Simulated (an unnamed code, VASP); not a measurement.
Ge2TeS: VASP beside the unnamed code

```
S Te Ge
1.0
     2.03869    1.17704    6.59715
    -2.03869    1.17704    6.59715
     0.00000   -2.35408    6.59715
S Te Ge
1 1 2
Cartesian
  2.0387 1.1770 6.5971
  0.0000 0.0000 9.8957
  0.0000 0.0000 5.1193
  0.0000 0.0000 14.6721
```

Alike in both runs: task single point; functional r2SCAN; k mesh 6 × 6 × 6; no spin polarisation.

```csv
,VASP,unnamed code
version,VASP 6.6.1,unnamed code
potentials or method,"VASP PAW PBE potentials, release 64 (S, Te, Ge_d)","plane waves, PAW"
plane-wave cutoff (eV),520,500
occupations,"gaussian, width 0.01 eV",fixed
valence electrons in the cell,40,50
```

|  | VASP | unnamed code | unnamed code less VASP |
| --- | --- | --- | --- |
| gap on the k mesh at the Fermi level (eV) | 0.38 | 0.38 | -0.001 |
| pressure (GPa) | -1.8 | -1.7 | +0.08 |
| rms of the force components (eV/Å) | 0.006 | 0.008 | +0.0011 |

VASP's potentials were made for PBE, not for r2SCAN. Atom by atom the forces differ by 0.001 eV/Å (rms over components). VASP's potentials hold 40 valence electrons a cell and the unnamed code's 50, so a difference there can come from the potentials and not from the codes.

Spin-orbit coupling is off throughout.

Run times:

|  | VASP | unnamed code |
| --- | --- | --- |
| wall time | not given | 7.6 s |
| run on | 1 core | 2 threads |
| processor | Intel Xeon 6975P-C (Granite Rapids) | Arm Neoverse V1 |
| launch command | `mpirun -np 1 vasp_std > vasp.out` | `dft run input.yaml --threads 2 --pin off --max-ram 2764MiB --backend cpu --events-out ev --progress --plain --runs-dir out` |

Each time is that of a single run on a host shared with other jobs, which can slow it. A run may also have computed things that aren't shown. The unnamed code was a development build.
